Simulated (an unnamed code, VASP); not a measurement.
**Pb8S7O in VASP and in the unnamed code**

```
Pb O S
1.0
     0.00000    5.93150    5.93150
     5.93150    0.00000    5.93150
     5.93150    5.93150    0.00000
Pb O S
8 1 7
Direct
  0.00000 0.00000 0.00000
  0.01243 0.01243 0.48757
  0.01243 0.48757 0.01243
  0.01243 0.48757 0.48757
  0.48757 0.01243 0.01243
  0.48757 0.01243 0.48757
  0.48757 0.48757 0.01243
  0.50000 0.50000 0.50000
  0.25000 0.25000 0.25000
  0.25000 0.25000 0.75000
  0.25000 0.75000 0.25000
  0.25000 0.75000 0.75000
  0.75000 0.25000 0.25000
  0.75000 0.25000 0.75000
  0.75000 0.75000 0.25000
  0.75000 0.75000 0.75000
```

Alike in both runs: functional r2SCAN; k mesh 2 × 2 × 2; occupations gaussian, width 0.05 eV; no spin polarisation.

The unnamed code relaxed the structure, and its values are those at the end. VASP's run is a single point on that final structure, the one shown.

```csv
,VASP,unnamed code
version,VASP 6.6.1,unnamed code
potentials or method,"VASP PAW PBE potentials, release 64 (Pb_d, O, S), cutoff 580 eV","plane waves, PAW"
valence electrons in the cell,160,160
```

The unnamed code gave:

```
rms of the force components (eV/Å) : 0.007
```

Problem. Estimate VASP's values.

Solution. rms of the force components (eV/Å): 0.008.

VASP's potentials were made for PBE, not for r2SCAN. With one functional, cell and mesh, what is left measures potentials, basis and numerics.

The k mesh is coarse, so the values compare programs but aren't converged. Neither program's run includes spin-orbit coupling.
